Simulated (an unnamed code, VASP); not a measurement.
## Au: VASP beside the unnamed code

```
CELL_PARAMETERS angstrom
-1.63641 1.63641 1.63641
1.63641 -1.63641 1.63641
1.63641 1.63641 -1.63641
ATOMIC_POSITIONS crystal
Au 0.00000 0.00000 0.00000
```

Alike in both runs: task single point; functional HSE06; k mesh 10 × 10 × 10; occupations gaussian, width 0.05 eV; no spin polarisation.

|  | VASP | unnamed code |
| --- | --- | --- |
| version | VASP 6.6.1 | unnamed code |
| potentials or method | VASP PAW PBE potentials, release 64 (Au) | scalar-relativistic, plane waves, PAW |
| plane-wave cutoff (eV) | 520 | 420 |
| valence electrons in the cell | 11 | 19 |

|  | VASP | unnamed code | unnamed code less VASP |
| --- | --- | --- | --- |
| gap on the k mesh at the Fermi level (eV) | none | none | - |
| pressure (GPa) | 0.1 | 0.0 | -0.09 |

A gap of «none» marks a metal or a gap that the smearing closes. With one functional, cell and mesh, what is left measures potentials, basis and numerics. VASP's potentials hold 11 valence electrons a cell and the unnamed code's 19, so a difference there can come from the potentials and not from the codes. The unnamed code's warnings: filled band counts differ across k points, stress exchange threshold loose, stress scf threshold loose.

Neither program's run includes spin-orbit coupling.
